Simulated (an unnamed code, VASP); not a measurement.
One calculation of MoS2, two programs

```
S Mo
1.0
     3.18243    0.00000    0.00000
    -1.59121    2.75606    0.00000
     0.00000    0.00000   24.66000
S Mo
2 1
Direct
  0.66667 0.33333 0.30231
  0.66667 0.33333 0.42826
  0.33333 0.66667 0.36529
```

Alike in both runs: task single point; functional r2SCAN; k mesh 12 × 12 × 1; occupations gaussian, width 0.04 eV; no spin polarisation.

|  | VASP | unnamed code |
| --- | --- | --- |
| version | VASP 6.6.1 | unnamed code |
| potentials or method | VASP PAW PBE potentials, release 64 (S, Mo_sv), cutoff 440 eV | scalar-relativistic, plane waves, PAW |
| valence electrons in the cell | 26 | 26 |

VASP gave:

* gap on the k mesh at the Fermi level (eV): 1.70
* least direct gap on the mesh (eV): 1.78

Problem. Estimate the unnamed code's values.

Solution. gap on the k mesh at the Fermi level (eV): 1.69; least direct gap on the mesh (eV): 1.77.

VASP's potentials were made for PBE, not for r2SCAN. With one functional, cell and mesh, what is left measures potentials, basis and numerics. The unnamed code's warnings: xc potential rough in thin density.

Cost of the runs:

- unnamed code: 8.7 s of wall time on 2 threads of an Intel Xeon 6975P-C (Granite Rapids), started by `dft run input.yaml --threads 2 --pin off --max-ram 5120MiB --backend cpu --events-out ev --progress --plain --runs-dir out`.

Each time is that of a single run on a shared host, so it is rough. A run may also have computed things that aren't shown. The unnamed code was a development build. These times show the scale of the cost.
